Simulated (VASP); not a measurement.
## Ag: single point with PBE

Ag:

```xyz
1
Lattice="0.0000 2.0737 2.0431 2.0737 0.0000 2.0431 2.0737 2.0737 0.0000" Properties=species:S:1:pos:R:3 pbc="T T T"
Ag    0.0000    0.0000    0.0000
```

This cell differs from its parent crystal: strain +0.015 along x and y, +0.000 along z.

- Program: VASP 6.6.1
- Task: single point
- Functional: PBE
- Potentials or basis: VASP PAW PBE potentials, release 64 (Ag)
- Cutoff: 520 eV
- k mesh: 20 × 20 × 20
- Occupations: gaussian, width 0.15 eV
- Spin: no spin polarisation
- Dipole correction: no
- Further INCAR settings: ALGO = Fast; EDIFF = 1e-06; NBANDS = 12

The pressure is 1.4 GPa and the band gap on the k mesh is zero (an odd number of electrons rules out a gap without spin polarisation).

Stress tensor (GPa, compression positive):
```
1.20 0.00 0.00
0.00 1.20 0.00
0.00 0.00 1.70
```

Levels at points of the mesh, in eV from the Fermi level:
```csv
k point,band 3,band 4,band 5,band 6,band 7,band 8,band 9,band 10
"(0.00, 0.00, 0.00)",-4.74,-4.65,-3.77,-3.68,15.95,19.29,19.29,19.47
"(0.50, 0.00, 0.00)",-4.69,-2.99,-2.95,-0.32,3.43,15.16,17.38,17.75
"(0.50, 0.50, 0.00)",-3.01,-2.77,-2.77,1.79,6.74,10.33,10.33,16.65
"(0.50, 0.00, 0.50)",-3.00,-2.81,-2.75,1.54,6.38,10.59,10.60,16.90
```

Run time: 40 s on 1 thread of Intel(R) Xeon(R) 6975P-C (Granite Rapids) (shared host), peak memory 0.25 GiB.

Caveat: the cell differs from its parent crystal (strain +0.015 along x and y, +0.000 along z).
